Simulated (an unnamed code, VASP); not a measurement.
MoS2 in VASP and in the unnamed code

File INCAR:

```
SYSTEM = MoS2
PREC = Accurate ; ENCUT = 520
EDIFF = 1E-7 ; ISMEAR = 0
SIGMA = 0.15 ; LREAL = .False.
LASPH = .True. ; NELM = 80
ALGO = Normal ; ISIF = 2
LWAVE = .False. ; LCHARG = .False.
GGA = PS ; NBANDS = 49
```

KPOINTS

```
Automatic mesh
0
Gamma
  17 17 3
  0 0 0
```

File POSCAR:

```
MoS2
1.0
   -1.5602034497     -2.7023516451      0.0000000000
    1.5602034497     -2.7023516451      0.0000000000
    0.0000000000      0.0000000000     20.2580752127
Mo S
3 6
Direct
    0.3333333333      0.3333333333      0.1502273441
    0.6666666667      0.6666666667      0.4506519900
    0.0000000000      1.0000000000      0.7510766358
    1.0000000000      1.0000000000      0.5296846869
    0.3333333333      0.3333333333      0.8301093327
    0.6666666667      0.6666666667      0.2292600411
    1.0000000000      1.0000000000      0.0711946472
    0.3333333333      0.3333333333      0.3716192930
    0.6666666667      0.6666666667      0.6720439389
```

Input for the unnamed code:

```yaml
crystal:
  lattice:
    - [-1.5602034497, -2.7023516451, 0.0]
    - [1.5602034497, -2.7023516451, 0.0]
    - [0.0, 0.0, 20.2580752127]
  atoms:
    - { symbol: Mo, position: [0.3333333333, 0.3333333333, 0.1502273441] }
    - { symbol: Mo, position: [0.6666666667, 0.6666666667, 0.45065199] }
    - { symbol: Mo, position: [0.0, 1.0, 0.7510766358] }
    - { symbol: S, position: [1.0, 1.0, 0.5296846869] }
    - { symbol: S, position: [0.3333333333, 0.3333333333, 0.8301093327] }
    - { symbol: S, position: [0.6666666667, 0.6666666667, 0.2292600411] }
    - { symbol: S, position: [1.0, 1.0, 0.0711946472] }
    - { symbol: S, position: [0.3333333333, 0.3333333333, 0.371619293] }
    - { symbol: S, position: [0.6666666667, 0.6666666667, 0.6720439389] }
basis:
  ecutwfc: 420
kpoints:
  mp_grid: { grid: [17, 17, 3] }
hamiltonian:
  xc: pbesol
scf:
  occupations: { method: gaussian, width: 0.15 }
output:
  forces: true
  stress: true
  eigenvalues: true
```

Alike in both runs: task single point; functional PBEsol; k mesh 17 × 17 × 3; occupations gaussian, width 0.15 eV; no spin polarisation.

|  | VASP | unnamed code |
| --- | --- | --- |
| version | VASP 6.6.1 | unnamed code |
| potentials or method | VASP PAW PBE potentials, release 64 (Mo_sv, S) | scalar-relativistic, plane waves, PAW |
| plane-wave cutoff (eV) | 520 | 420 |
| valence electrons in the cell | 78 | 78 |

```tsv
	VASP	unnamed code	unnamed code less VASP
gap on the k mesh at the Fermi level (eV)	none	none	-
pressure (GPa)	-0.1	-0.1	-0.01
rms of the force components (eV/Å)	0.012	0.012	-0.0005
```

VASP's potentials were made for PBE, not for PBEsol. Atom by atom the forces differ by 0.002 eV/Å (rms over components). A gap of «none» marks a metal or a gap that the smearing closes.

Cost of the runs:

- unnamed code: 19 s of wall time on 2 threads of an Arm Neoverse V2, started by `dft run input.yaml --threads 2 --pin off --max-ram 5120MiB --backend cpu --events-out ev --progress --plain --runs-dir out`.

Each run was timed once on a host shared with other jobs, which can slow it. A time includes anything else that the run computed. The unnamed code was a development build.
